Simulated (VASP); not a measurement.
**HfSi (rocksalt type): single point with PBE**

The system is HfSi (rocksalt type).

```
Hf Si
1.0
     0.00000    2.67805    2.67805
     2.67805    0.00000    2.67805
     2.67805    2.67805    0.00000
Hf Si
1 1
Direct
  0.00000 0.00000 0.00000
  0.50000 0.50000 0.50000
```

| Property | Result |
| --- | --- |
| Program | VASP 6.6.1 |
| Task | single point |
| Functional | PBE |
| Potentials or basis | VASP PAW PBE potentials, release 64 (Hf_pv, Si) |
| Cutoff | 520 eV |
| k mesh | 13 × 13 × 13 |
| Occupations | fermi-dirac, width 0.1 eV |
| Spin | no spin polarisation |

```
Pressure               : -0.1 GPa
Band gap on the k mesh : zero (bands 7 and 8 overlap by 0.39 eV)
```

Levels at points of the mesh, in eV from the Fermi level:
```
           k point  band 4  band 5  band 6  band 7  band 8  band 9  band 10  band 11
(0.00, 0.00, 0.00)  -10.26    0.23    0.23    0.23    0.95    0.95     2.41     2.41
```

Run time: 38 s on 1 thread of Intel Xeon 8259CL (shared host), peak memory 0.19 GiB.

Caveat: spin-orbit coupling is left out, which moves the levels of the heavy elements.
